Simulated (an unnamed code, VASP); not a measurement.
## One calculation of LaSb12Os4, two programs

Contents of INCAR:

```
  PREC = Accurate
  ENCUT = 520
  EDIFF = 1E-6
  ISMEAR = 0
  SIGMA = 0.1
  LREAL = Auto
  LASPH = True
  NELM = 100
  ALGO = Normal
  ISIF = 2
  LWAVE = False
  LCHARG = False
  GGA = CA
  NBANDS = 66
```

File KPOINTS:

```
Automatic mesh
0
Gamma
  6 6 6
```

File POSCAR:

```
LaSb12Os4
1.0
   -4.6243271170      4.6243271170      4.6243271170
    4.6243271170     -4.6243271170      4.6243271170
    4.6243271170      4.6243271170     -4.6243271170
La Sb Os
1 12 4
Direct
    0.0000000000      0.0000000000      0.0000000000
    0.3403687948      0.1570966207      0.4974654155
    0.6596312052      0.8429033793      0.5025345845
    0.6596312052      0.1570966207      0.8167278259
    0.3403687948      0.8429033793      0.1832721741
    0.1832721741      0.3403687948      0.8429033793
    0.8167278259      0.6596312052      0.1570966207
    0.5025345845      0.6596312052      0.8429033793
    0.4974654155      0.3403687948      0.1570966207
    0.8429033793      0.5025345845      0.6596312052
    0.1570966207      0.4974654155      0.3403687948
    0.8429033793      0.1832721741      0.3403687948
    0.1570966207      0.8167278259      0.6596312052
    0.0000000000      0.0000000000      0.5000000000
    0.5000000000      0.5000000000      0.5000000000
    0.0000000000      0.5000000000      0.0000000000
    0.5000000000      0.0000000000      0.0000000000
```

Input for the unnamed code:

```yaml
crystal:
  lattice:
    - [-4.624327117, 4.624327117, 4.624327117]
    - [4.624327117, -4.624327117, 4.624327117]
    - [4.624327117, 4.624327117, -4.624327117]
  atoms:
    - { symbol: La, position: [0.0, 0.0, 0.0] }
    - { symbol: Sb, position: [0.3403687948, 0.1570966207, 0.4974654155] }
    - { symbol: Sb, position: [0.6596312052, 0.8429033793, 0.5025345845] }
    - { symbol: Sb, position: [0.6596312052, 0.1570966207, 0.8167278259] }
    - { symbol: Sb, position: [0.3403687948, 0.8429033793, 0.1832721741] }
    - { symbol: Sb, position: [0.1832721741, 0.3403687948, 0.8429033793] }
    - { symbol: Sb, position: [0.8167278259, 0.6596312052, 0.1570966207] }
    - { symbol: Sb, position: [0.5025345845, 0.6596312052, 0.8429033793] }
    - { symbol: Sb, position: [0.4974654155, 0.3403687948, 0.1570966207] }
    - { symbol: Sb, position: [0.8429033793, 0.5025345845, 0.6596312052] }
    - { symbol: Sb, position: [0.1570966207, 0.4974654155, 0.3403687948] }
    - { symbol: Sb, position: [0.8429033793, 0.1832721741, 0.3403687948] }
    - { symbol: Sb, position: [0.1570966207, 0.8167278259, 0.6596312052] }
    - { symbol: Os, position: [0.0, 0.0, 0.5] }
    - { symbol: Os, position: [0.5, 0.5, 0.5] }
    - { symbol: Os, position: [0.0, 0.5, 0.0] }
    - { symbol: Os, position: [0.5, 0.0, 0.0] }
basis:
  ecutwfc: 420
kpoints:
  mp_grid: { grid: [6, 6, 6] }
  band_path:
    path:
      - [[0.0, 0.0, 0.0], [0.5, -0.5, 0.5], [0.0, 0.0, 0.5], [0.0, 0.0, 0.0], [0.25, 0.25, 0.25], [0.5, -0.5, 0.5]]
      - [[0.25, 0.25, 0.25], [0.0, 0.0, 0.5]]
    npoints: 10
hamiltonian:
  xc: lda
scf:
  occupations: { method: gaussian, width: 0.1 }
  n_extra_bands: 42
output:
  forces: true
  stress: true
  eigenvalues: true
  populations: true
  dos: { projected: true, de: 0.02, nscf_kmesh: { grid: [9, 9, 9] } }
  bader: false
  write_density: true
  write_potential: true
  elf: true
  volumetric_format: npy
```

Alike in both runs: task single point; functional LDA; k mesh 6 × 6 × 6; occupations gaussian, width 0.1 eV; no spin polarisation.

|  | VASP | unnamed code |
| --- | --- | --- |
| version | VASP 6.6.1 | unnamed code |
| potentials or method | VASP PAW LDA potentials, release 64 (La, Sb, Os) | scalar-relativistic, plane waves, PAW |
| plane-wave cutoff (eV) | 520 | 420 |
| valence electrons in the cell | 103 | 255 |

The unnamed code gave:

| Quantity | Value |
| --- | --- |
| gap on the k mesh at the Fermi level (eV) | none |
| pressure (GPa) | 0.0 |
| rms of the force components (eV/Å) | 0.000 |

Question: What did VASP give for the same quantities?

Answer: gap on the k mesh at the Fermi level (eV): none; pressure (GPa): 0.2; rms of the force components (eV/Å): 0.019.

LDA's correlation is that of Perdew and Zunger in VASP and of Perdew and Wang (1992) in the unnamed code. Atom by atom the forces differ by 0.019 eV/Å (rms over components). A gap of «none» marks a metal or a gap that the smearing closes. VASP's potentials hold 103 valence electrons a cell and the unnamed code's 255, so a difference there can come from the potentials and not from the codes.

Neither program's run includes spin-orbit coupling.

Cost of the runs:

|  | unnamed code | VASP |
| --- | --- | --- |
| wall time | 40 s | not given |
| run on | 8 threads | 1 core |
| processor | Intel Xeon Platinum 8488C (Sapphire Rapids) | Intel Xeon Platinum 8375C (Ice Lake) |
| launch command | `dft run input.yaml --threads 8 --pin off --max-ram 22528MiB --backend cpu --events-out ev --progress --plain --runs-dir out` | `mpirun -np 1 vasp_std > vasp.out` |

Each run was timed once on a shared host, so it is rough. A run may also have computed things that aren't shown. The unnamed code was a development build. These times show the scale of the cost.
